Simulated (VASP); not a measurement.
# AlP in VASP: further runs

AlP is run at these levels: PBE+D3(BJ); tasks: single point.

Everything below comes from runs of VASP 6.6.1. Logs are shortened: lines on timing, memory, paths and dates and some standing lists are left out, and cuts for length are marked.

## Step 1: The cell of the first run

The cell holds a slab with vacuum, 4 atoms: a = 3.926 Å, b = 3.926 Å, c = 17.518 Å, α = 90.00°, β = 90.00°, γ = 120.00°.

## Step 2: Single point, PBE+D3(BJ) (layers slid over each other, then relaxed in part)

INCAR

```
SYSTEM = AlP
ALGO = Normal ; DIPOL = 0.5 0.5 0.353
EDIFF = 1E-6 ; ENCUT = 400
GGA = PE ; GGA_COMPAT = .False.
IDIPOL = 3 ; ISIF = 2
ISMEAR = 0 ; IVDW = 12
LASPH = .True. ; LCHARG = .False.
LDIPOL = .True. ; LREAL = .False.
LWAVE = .False. ; NBANDS = 16
NELM = 120 ; NELMDL = -8
PREC = Accurate ; SIGMA = 0.05
```

KPOINTS

```
k-points
0
Gamma
  9 9 1
  0 0 0
```

POSCAR

```
AlP
1.0
    3.9263055728      0.0000000000      0.0000000000
   -1.9631527864      3.4002803691      0.0000000000
    0.0000000000      0.0000000000     17.5175036457
Al P
2 2
Direct
    0.3333333333      0.6666666666      0.2919097822
    0.3333333333      1.1666666666      0.4137532624
    0.6666666667      0.3333333333      0.2568859177
    0.0000000000      1.5000000000      0.4487703184
```

Potentials or basis: VASP PAW PBE potentials, release 64 (Al, P).

The run is started by

```
$ cat potpaw_PBE.64/Al/POTCAR potpaw_PBE.64/P/POTCAR > POTCAR
$ mpirun -np 1 vasp_std > vasp.out
```

OUTCAR:

```text
SYSTEM = AlP
   EDIFF = 1E-6
   ENCUT = 400
   GGA = PE
   ISIF = 2
   ISMEAR = 0
   IVDW = 12
   LASPH = .True.
   LREAL = .False.
   NELM = 120
   NELMDL = -8
   PREC = Accurate
 IVDW          = 12

 ion  position               nearest neighbor table
   1  0.333  0.667  0.292-   3 2.35   3 2.35   3 2.35   2 2.90   2 2.90   4 2.97
   2  0.333  0.167  0.414-   4 2.35   4 2.35   4 2.35   1 2.90   1 2.90   3 2.97
   3  0.667  0.333  0.257-   1 2.35   1 2.35   1 2.35   2 2.97
   4  0.000  0.500  0.449-   2 2.35   2 2.35   2 2.35   1 2.97

  LATTYP: Found a hexagonal cell.
 ALAT       =     3.9263055728
 C/A-ratio  =     4.4615742002

  Lattice vectors:

 A1 = (   3.9263055728,   0.0000000000,   0.0000000000)
 A2 = (  -1.9631527864,   3.4002803691,   0.0000000000)
 A3 = (   0.0000000000,   0.0000000000,  17.5175036457)

Analysis of symmetry for initial positions (statically):
=====================================================================
 Subroutine PRICEL returns:
 Original cell was already a primitive cell.

 Routine SETGRP: Setting up the symmetry group for a
 hexagonal supercell.

 Subroutine GETGRP returns: Found  4 space group operations
 (whereof  2 operations were pure point group operations)
 out of a pool of 24 trial point group operations.

The static configuration has the point symmetry C_1h.
 The point group associated with its full space group is C_2h.

Analysis of symmetry for dynamics (positions and initial velocities):
=====================================================================
 Subroutine PRICEL returns:
 Original cell was already a primitive cell.

 Routine SETGRP: Setting up the symmetry group for a
 hexagonal supercell.

 Subroutine GETGRP returns: Found  4 space group operations
 (whereof  2 operations were pure point group operations)
 out of a pool of 24 trial point group operations.

The dynamic configuration has the point symmetry C_1h.
 The point group associated with its full space group is C_2h.

 Subroutine INISYM returns: Found  4 space group operations
 (whereof  2 operations are pure point group operations),
 and found     1 'primitive' translations

----------------------------------------------------------------------------------------

                                     Primitive cell

  volume of cell :     233.8681

  direct lattice vectors                    reciprocal lattice vectors
     3.926305573  0.000000000  0.000000000     0.254692352  0.147046698  0.000000000
    -1.963152786  3.400280369  0.000000000     0.000000000  0.294093396  0.000000000
[... 100 lines left out ...]
   NUPDOWN=      -1.0000    fix difference up-down
   EMIN   =  10.00;   EMAX   =-10.00  energy-range for DOS
   EFERMI =   0.00;   METHOD = LEGACY
   ISMEAR =     0;   SIGMA  =   0.05  broadening in eV -4-tet -1-fermi 0-gaus
   EFERMI_NEDOS =   21; number of points for ismear=-14 and -15
   IALGO  =     38    algorithm
   IMIX   =      4    mixing-type and parameters
     AMIX     =   0.40;   BMIX     =  1.00
     AMIX_MAG =   1.60;   BMIX_MAG =  1.00
  volume/ion in A,a.u.               =      58.47       394.56
  Fermi-wavevector in a.u.,A,eV,Ry     =   0.669563  1.265290  6.099682  0.448314
  Thomas-Fermi vector in A             =   1.744815
   LORBIT       =      0    0 simple, 1 ext, 2 COOP (PROOUT), +10 PAW based schemes
   GGA     = PE    functional components
   LHFCALC =     F    Hartree Fock is set to
   AEXX    =    0.0000 exact exchange contribution
   IVDW    =    12    specifies the selected vdW correction
   LEPSILON=     F    determine dielectric tensor
   LRPA    =     F    only Hartree local field effects (RPA)
 non-spin polarized calculation
 Gauss-broadening in eV      SIGMA  =   0.05
  energy-cutoff  :      400.00
  volume of cell :      233.87
 maximum number of plane-waves:      4281
 NGX is ok and might be reduce to    28
   NGX = 13   NGY = 13   NGZ = 57

 dipolmoment           0.000000      0.000000     -0.000009 electrons x Angstroem

 number of electron      16.0000001 magnetization

 dipolmoment           0.000000      0.000000      0.000652 electrons x Angstroem

 Free energy of the ion-electron system (eV)
  ---------------------------------------------------
  ext. energy  EPLUGINS =         0.00000000
  ---------------------------------------------------
  free energy    TOTEN  =       -18.92096358 eV

  energy without entropy =      -18.92096358  energy(sigma->0) =      -18.92096358

 E-fermi :  -1.6357     XC(G=0):  -3.9260

 val. band max:       -1.8569457061   @ k =  -0.2222   0.4444   0.0000
 cond. band min:      -0.9724080086   @ k =   0.4444  -0.0000   0.0000
 fundamental gap:      0.8845376975
 Fermi energy:        -1.6356543181

 k-point     1 :       0.0000    0.0000    0.0000
  band No.  band energies     occupation
      1     -13.4180      2.00000
      2     -12.2837      2.00000
      3      -6.1519      2.00000
      4      -3.1550      2.00000
      5      -3.0196      2.00000
      6      -2.9480      2.00000
[... 433 lines left out ...]
      3      -7.7938      2.00000
      4      -6.7818      2.00000
      5      -5.6818      2.00000
      6      -4.8300      2.00000
[... 8 lines left out ...]
     15       5.0208      0.00000
     16       5.7115      0.00000

 [... further k-points ...]

------------------------ aborting loop because EDIFF is reached ----------------------------------------

 vacuum level on the upper side and lower side of the slab       (xc-potential included)        -0.140        -0.151

 Edisp (eV)   -0.84275

 E8    (eV) :    -0.3680

  FORCE on cell =-STRESS in cart. coord.  units (eV):
  Direction    XX          YY          ZZ          XY          YZ          ZX
  --------------------------------------------------------------------------------------
  -------------------------------------------------------------------------------------
  Total      -2.01550    -2.10006    -0.04365     0.07323     2.09129     3.62222
  in kB     -13.80772   -14.38703    -0.29906     0.50169    14.32697    24.81503
  external pressure =       -9.50 kB  Pullay stress =        0.00 kB

 VOLUME and BASIS-vectors are now :
 -----------------------------------------------------------------------------
  energy-cutoff  :      400.00
  volume of cell :      233.87
      direct lattice vectors                 reciprocal lattice vectors
     3.926305573  0.000000000  0.000000000     0.254692352  0.147046698  0.000000000
    -1.963152786  3.400280369  0.000000000     0.000000000  0.294093396  0.000000000
     0.000000000  0.000000000 17.517503646     0.000000000  0.000000000  0.057085759

 POSITION                                       TOTAL-FORCE (eV/Angst)
 -----------------------------------------------------------------------------------
     -0.00000      2.26685      5.11353        -0.385208     -0.222400      0.006839
      0.98158      0.56671      7.24792         0.385208      0.222400     -0.006839
      1.96315      1.13343      4.50000        -0.832969     -0.480915      0.003328
     -0.98158      1.70014      7.86134         0.832969      0.480915     -0.003328
 -----------------------------------------------------------------------------------
    total drift:                               -0.000723     -0.000417      0.054548

  FREE ENERGIE OF THE ION-ELECTRON SYSTEM (eV)
  ---------------------------------------------------
  free  energy   TOTEN  =       -19.7637107548 eV

  energy  without entropy=      -19.7637107548  energy(sigma->0) =      -19.76371075

 vacuum level on the upper side and lower side of the slab         3.584         3.574
```

OSZICAR:

```text
N       E                     dE             d eps       ncg     rms          rms(c)
DAV:   1     0.601664031712E+02    0.60166E+02   -0.43446E+03   800   0.583E+02
DAV:   2    -0.127548475465E+02   -0.72921E+02   -0.66907E+02  1160   0.117E+02
DAV:   3    -0.194453630622E+02   -0.66905E+01   -0.66008E+01  1128   0.371E+01
[... 16 lines left out ...]
DAV:  20    -0.189209109157E+02   -0.55860E-04   -0.30979E-06  1072   0.575E-03    0.364E-03
DAV:  21    -0.189209522306E+02   -0.41315E-04   -0.28808E-06  1072   0.477E-03    0.200E-03
DAV:  22    -0.189209606833E+02   -0.84527E-05   -0.51495E-07   880   0.200E-03    0.160E-03
DAV:  23    -0.189209632026E+02   -0.25193E-05   -0.10230E-07   912   0.113E-03    0.578E-04
DAV:  24    -0.189209635776E+02   -0.37498E-06   -0.23627E-08   880   0.552E-04
   1 F= -.19763711E+02 E0= -.19763711E+02  d E =-.216781E-11
```

stdout:

```text
POSCAR found type information on POSCAR AlP
 POSCAR found :  2 types and       4 ions
 scaLAPACK will be used
 LDA part: xc-table for (Slater+PW92), standard interpolation
 POSCAR, INCAR and KPOINTS ok, starting setup
 FFT: planning ... GRIDC
 FFT: planning ... GRID_SOFT
 FFT: planning ... GRID
 WAVECAR not read
 entering main loop
```

Run time: 3.2 min. Hardware: 1 thread of Intel Xeon 8259CL, shared host; peak memory 0.31 GiB.

Results:

- Free energy: -19.7637 eV
- Largest force: 0.962 eV/Å
- Band gap on the k mesh: 0.88 eV (least direct gap 1.48 eV)
- Dispersion energy per atom: -0.211 eV

Forces in eV/Å, atoms in the order of the input:
```
Al  -0.385 -0.222  0.007
Al   0.385  0.222 -0.007
P   -0.833 -0.481  0.003
P    0.833  0.481 -0.003
```

Caveat: the cell differs from its parent crystal (layers slid over each other, then relaxed in part).

## Step 3: Single point, PBE+D3(BJ) (layers slid over each other, then relaxed in part)

INCAR

```
PREC = Accurate
ENCUT = 400
EDIFF = 1E-6
ISMEAR = 0
SIGMA = 0.05
LREAL = F
LASPH = T
NELM = 120
ALGO = Normal
ISIF = 2
LWAVE = F
LCHARG = F
LDIPOL = T
IDIPOL = 3
DIPOL = 0.5 0.5 0.354
GGA = PE
IVDW = 12
NBANDS = 16
GGA_COMPAT = F
NELMDL = -8
```

KPOINTS

```
regular mesh
0
Gamma
  9 9 1
```

POSCAR

```
AlP
1.0
    3.9263055728      0.0000000000      0.0000000000
   -1.9631527864      3.4002803691      0.0000000000
    0.0000000000      0.0000000000     17.5175036457
Al P
2 2
Direct
    0.3333333334      0.6666666667      0.2834356970
    0.5000000000      1.0000000000      0.4243201761
    0.6666666667      0.3333333333      0.2568859177
    0.1666666667      1.3333333333      0.4508632742
```

Potentials or basis: VASP PAW PBE potentials, release 64 (Al, P).

The run is started by

```
$ cat potpaw_PBE.64/Al/POTCAR potpaw_PBE.64/P/POTCAR > POTCAR
$ mpirun -np 1 vasp_std > vasp.out
```

Wall time 3.4 min (1 thread of Intel Xeon 8259CL, shared host); peak memory 0.31 GiB.

The run converged. Its results:

- Free energy: -19.7039 eV
- Largest force: 0.584 eV/Å
- Band gap on the k mesh: 0.52 eV (least direct gap 0.60 eV)
- Dispersion energy per atom: -0.206 eV

Forces on the atoms (eV/Å):
```
Al   0.000 -0.584  0.005
Al   0.000  0.584 -0.005
P    0.000 -0.501  0.001
P    0.000  0.501 -0.001
```

Levels at points of the mesh, in eV from the valence-band top:
| k point | band 6 | band 7 | band 8 | band 9 | band 10 | band 11 |
| --- | --- | --- | --- | --- | --- | --- |
| (0.00, 0.00, 0.00) | -1.00 | -0.74 | -0.69 | 1.84 | 2.47 | 3.61 |

Caveat: the cell differs from its parent crystal (layers slid over each other, then relaxed in part).

## Step 4: Single point, PBE+D3(BJ) (layers slid over each other, then relaxed in part)

INCAR

```
ALGO = Normal
DIPOL = 0.5 0.5 0.370
EDIFF = 1E-6
ENCUT = 400
GGA = PE
GGA_COMPAT = F
IDIPOL = 3
ISIF = 2
ISMEAR = 0
IVDW = 12
LASPH = T
LCHARG = F
LDIPOL = T
LREAL = F
LWAVE = F
NBANDS = 16
NELM = 120
NELMDL = -8
PREC = Accurate
SIGMA = 0.05
```

KPOINTS

```
k-points
0
Gamma
  9 9 1
```

POSCAR

```
AlP
1.0
    3.9263055728      0.0000000000      0.0000000000
   -1.9631527864      3.4002803691      0.0000000000
    0.0000000000      0.0000000000     17.5175036457
Al P
2 2
Direct
    0.3333333333      0.6666666666      0.2767839479
    0.6666666667      0.8333333333      0.4624199833
    0.6666666667      0.3333333333      0.2568859177
    0.3333333333      1.1666666666      0.4823209763
```

The run is started by

```
$ cat potpaw_PBE.64/Al/POTCAR potpaw_PBE.64/P/POTCAR > POTCAR
$ mpirun -np 1 vasp_std > vasp.out
```

Wall time 2.7 min (1 thread of Intel Xeon 8259CL, shared host); peak memory 0.31 GiB.

The run converged. Its results:

- Free energy: -19.3553 eV
- Largest force: 0.247 eV/Å
- Band gap on the k mesh: 1.01 eV (least direct gap 1.04 eV)
- Dispersion energy per atom: -0.184 eV

Forces in eV/Å, atoms in the order of the input:
```
Al  -0.100 -0.058  0.001
Al   0.100  0.058 -0.001
P    0.214  0.124 -0.001
P   -0.214 -0.124  0.001
```

Levels at points of the mesh, in eV from the valence-band top:
```
           k point  band 4  band 5  band 6  band 7  band 8  band 9  band 10  band 11  band 12  band 13
(0.00, 0.00, 0.00)   -1.30   -1.11   -1.03   -0.97   -0.96    1.76     2.66     4.30     4.31     4.32
```

Caveat: the cell differs from its parent crystal (layers slid over each other, then relaxed in part).

## Step 5: Summary

```csv
cell,gap on the mesh (eV),largest force (eV/Å)
"a = 3.926, b = 3.926, c = 17.518 Å, angles 90.0, 90.0, 120.0°, 4 atoms, atomic positions A",0.88,0.96
"a = 3.926, b = 3.926, c = 17.518 Å, angles 90.0, 90.0, 120.0°, 4 atoms, atomic positions B",0.52,0.58
"a = 3.926, b = 3.926, c = 17.518 Å, angles 90.0, 90.0, 120.0°, 4 atoms, atomic positions C",1.01,0.25
```

Alike in all rows: task single point; level PBE+D3(BJ); potentials or basis VASP PAW PBE potentials, release 64 (Al, P); no spin polarisation; k mesh 9 × 9 × 1; cutoff (eV) 400; smearing gaussian 0.05 eV.

Total energies depend on the potentials used, so only differences within one code and one set of settings carry meaning.
